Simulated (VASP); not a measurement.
# Mn in VASP: notebook, part 2 of 2

VASP 6.6.1.

**4. Single point, PBE**

This run uses another cell than the first one, of 10.74 Å³/atom.

Input file INCAR:

```
SYSTEM = Mn
PREC = Accurate
ENCUT = 500
EDIFF = 1E-6
ISMEAR = 0
SIGMA = 0.1
LREAL = .FALSE.
LASPH = .TRUE.
NELM = 120
ALGO = Normal
ISIF = 2
LWAVE = .FALSE.
LCHARG = .TRUE.
GGA = PE
LELF = .TRUE.
LVHAR = .TRUE.
NBANDS = 12
GGA_COMPAT = .FALSE.
```

Input file KPOINTS:

```
regular mesh
0
G
  26 26 26
  0 0 0
```

Input file POSCAR:

```
Mn
1.0
    0.0000000000      1.7512599308      1.7512599308
    1.7512599308      0.0000000000      1.7512599308
    1.7512599308      1.7512599308      0.0000000000
Mn
1
Direct
    0.0000000000      0.0000000000      0.0000000000
```

Potentials or basis: VASP PAW PBE potentials, release 64 (Mn_pv).

Run with:

```bash
cat potpaw_PBE.64/Mn_pv/POTCAR > POTCAR
mpirun -np 1 vasp_std > vasp.out
```

OUTCAR:

```text
SYSTEM = Mn
   PREC = Accurate
   ENCUT = 500
   EDIFF = 1E-6
   ISMEAR = 0
   LREAL = .FALSE.
   LASPH = .TRUE.
   NELM = 120
   ISIF = 2
   GGA = PE

 ion  position               nearest neighbor table
   1  0.000  0.000  0.000-

  LATTYP: Found a face centered cubic cell.
 ALAT       =     3.5025198616

  Lattice vectors:

 A1 = (   0.0000000000,   1.7512599308,   1.7512599308)
 A2 = (   1.7512599308,   0.0000000000,   1.7512599308)
 A3 = (   1.7512599308,   1.7512599308,   0.0000000000)

Analysis of symmetry for initial positions (statically):
=====================================================================
 Subroutine PRICEL returns:
 Original cell was already a primitive cell.

 Routine SETGRP: Setting up the symmetry group for a
 face centered cubic supercell.

 Subroutine GETGRP returns: Found 48 space group operations
 (whereof 48 operations were pure point group operations)
 out of a pool of 48 trial point group operations.

The static configuration has the point symmetry O_h .

Analysis of symmetry for dynamics (positions and initial velocities):
=====================================================================
 Subroutine PRICEL returns:
[... 160 lines left out ...]
 Fermi energy:        10.5062301204

 k-point     1 :       0.0000    0.0000    0.0000
  band No.  band energies     occupation
      1     -37.1555      2.00000
      2     -37.1555      2.00000
      3     -37.1555      2.00000
      4       2.1951      2.00000
      5       9.3534      2.00000
      6       9.3534      2.00000
      7       9.3534      2.00000
      8      11.0408      0.00000
      9      11.0408      0.00000
     10      31.9035      0.00000
     11      37.7191      0.00000
     12      37.7191      0.00000
[... 331 lines left out ...]
 k-point    24 :       0.3846    0.0385    0.0000
  band No.  band energies     occupation
      1     -37.7985      2.00000
      2     -37.2477      2.00000
      3     -37.2411      2.00000
      4       5.7935      2.00000
      5       9.3221      2.00000
      6       9.4302      2.00000
      7       9.5196      2.00000
      8      11.8534      0.00000
      9      11.9404      0.00000
     10      22.1809      0.00000
     11      31.2762      0.00000
     12      36.0608      0.00000

 [... further k-points ...]
[... 5 lines left out ...]
  --------------------------------------------------------------------------------------
  -------------------------------------------------------------------------------------
  Total       -0.0176915     -0.0176915     -0.0176915      0.0000000     -0.0000000      0.0000000
  in kB       -2.6387185     -2.6387185     -2.6387185      0.0000000     -0.0000000      0.0000000
  external PRESSURE =      -2.6387185 kB  Pullay stress =       0.0000000 kB

 VOLUME and BASIS-vectors are now :
 -----------------------------------------------------------------------------
  energy-cutoff  :      500.00
  volume of cell :       10.74
      direct lattice vectors                 reciprocal lattice vectors
     0.000000000  1.751259931  1.751259931    -0.285508731  0.285508731  0.285508731
     1.751259931  0.000000000  1.751259931     0.285508731 -0.285508731  0.285508731
     1.751259931  1.751259931  0.000000000     0.285508731  0.285508731 -0.285508731

 POSITION                                       TOTAL-FORCE (eV/Angst)
 -----------------------------------------------------------------------------------
      0.00000      0.00000      0.00000         0.000000      0.000000     -0.000000
 -----------------------------------------------------------------------------------
    total drift:                                0.000000     -0.000000     -0.000000

  FREE ENERGIE OF THE ION-ELECTRON SYSTEM (eV)
  ---------------------------------------------------
  free  energy   TOTEN  =        -8.9188306825 eV

  energy  without entropy=       -8.9110694679  energy(sigma->0) =       -8.91495008
```

OSZICAR:

```text
N       E                     dE             d eps       ncg     rms          rms(c)
DAV:   1     0.763025140363E+02    0.76303E+02   -0.76274E+03 12468   0.136E+03
DAV:   2    -0.927487235069E+01   -0.85577E+02   -0.82097E+02 12600   0.310E+02
DAV:   3    -0.106042741593E+02   -0.13294E+01   -0.13260E+01 13420   0.454E+01
DAV:   4    -0.106121604017E+02   -0.78862E-02   -0.78859E-02 13280   0.341E+00
DAV:   5    -0.106122605214E+02   -0.10012E-03   -0.10012E-03 13368   0.382E-01    0.132E+01
DAV:   6    -0.898199802457E+01    0.16303E+01   -0.45649E+00 12600   0.432E+01    0.194E+00
DAV:   7    -0.893087881502E+01    0.51119E-01   -0.16949E-01 13172   0.772E+00    0.817E-01
DAV:   8    -0.891930957401E+01    0.11569E-01   -0.37568E-03 13384   0.101E+00    0.228E-01
DAV:   9    -0.891884166343E+01    0.46791E-03   -0.11219E-03 12828   0.608E-01    0.310E-02
DAV:  10    -0.891883296236E+01    0.87011E-05   -0.11832E-05 13412   0.499E-02    0.425E-03
DAV:  11    -0.891883032101E+01    0.26413E-05   -0.32424E-07  7856   0.858E-03    0.538E-04
DAV:  12    -0.891883068251E+01   -0.36150E-06   -0.14918E-08  6408   0.180E-03
   1 F= -.89188307E+01 E0= -.89149501E+01  d E =-.776121E-02
```

stdout:

```text
POSCAR found type information on POSCAR Mn
 POSCAR found :  1 types and       1 ions
 scaLAPACK will be used
 LDA part: xc-table for (Slater+PW92), standard interpolation
 POSCAR, INCAR and KPOINTS ok, starting setup
 FFT: planning ... GRIDC
 FFT: planning ... GRID_SOFT
 FFT: planning ... GRID
 WAVECAR not read
 entering main loop
```

It took 20 s on 1 thread of Intel Xeon 6975P-C (Granite Rapids), shared host; peak memory 0.17 GiB.

What came out:

- Free energy: -8.9188 eV
- Pressure: -0.3 GPa
- Band gap on the k mesh: zero (an odd number of electrons rules out a gap without spin polarisation)

Levels at points of the mesh, in eV from the Fermi level:
```tsv
k point	band 4	band 5	band 6	band 7	band 8	band 9	band 10	band 11
(0.00, 0.00, 0.00)	-8.31	-1.15	-1.15	-1.15	0.53	0.53	21.40	27.21
(0.50, 0.00, 0.00)	-4.54	-1.27	-1.27	0.49	1.70	1.70	9.04	20.22
(0.50, 0.50, 0.00)	-4.73	-3.92	1.67	2.01	2.01	3.53	12.27	15.91
```

Caveat: the run has no spin polarisation. Spin polarisation is off, so any magnetic state and its effect on volume and gap are missing.
